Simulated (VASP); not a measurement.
Set up this calculation in VASP 6.6.1, as the native input.

```
Task                   : single point
Functional             : LDA
Potentials or basis    : VASP PAW LDA potentials, release 64 (Mn_pv, As)
Cutoff                 : 500 eV
k mesh                 : 7 × 7 × 4
Occupations            : gaussian, width 0.1 eV
Spin                   : collinear spin, antiferromagnetic start
Starting moments       : [4.0, -4.0, 0.0, 0.0] μB
Dipole correction      : no
Further INCAR settings : ALGO = Normal; EDIFF = 1e-06; NBANDS = 30
```

The structure of MnAs lies in POSCAR:

```
MnAs
1.0
    3.7100000000      0.0000000000      0.0000000000
   -1.8550000000      3.2129500000      0.0000000000
    0.0000000000      0.0000000000      5.6910000000
Mn As
2 2
Direct
    0.0000000000      0.0000000000      0.0000000000
    0.0000000000      0.0000000000      0.5000000000
    0.3333333333      0.6666666667      0.2500000000
    0.6666666667      0.3333333333      0.7500000000
```

One way to write it, as run:

INCAR

```
SYSTEM = MnAs
PREC = Accurate
ENCUT = 500
EDIFF = 1E-6
ISMEAR = 0
SIGMA = 0.1
LREAL = .FALSE.
LASPH = .TRUE.
NELM = 200
ALGO = Normal
ISIF = 2
LWAVE = .FALSE.
LCHARG = .TRUE.
ISPIN = 2
MAGMOM = 4 -4 0 0
LORBIT = 11
LMAXMIX = 4
LELF = .TRUE.
LVHAR = .TRUE.
NBANDS = 30
GGA_COMPAT = .FALSE.
```

KPOINTS

```
regular mesh
0
G
  7 7 4
  0 0 0
```

Potentials or basis: VASP PAW LDA potentials, release 64 (Mn_pv, As).

The run is started by

```sh
$ cat potpaw_LDA.64/Mn_pv/POTCAR potpaw_LDA.64/As/POTCAR > POTCAR
$ mpirun -np 1 vasp_std > vasp.out
```

Results of the run:

* Pressure: -16.6 GPa
* Band gap on the k mesh: zero (filled and empty bands overlap)
* Net moment: 0.00 μB per cell
* Site moments: Mn +2.73, -2.73; As +0.00 μB
* Valence electrons inside the program's atomic spheres: Mn 11.62; As 2.77

Caveat: the cell stands under tension; the antiferromagnetic order is the one typed at the start, and another may lie lower.

Run time: 60 s on 1 thread of Intel(R) Xeon(R) Processor (Emerald Rapids), on a shared host, peak memory 0.2 GiB.
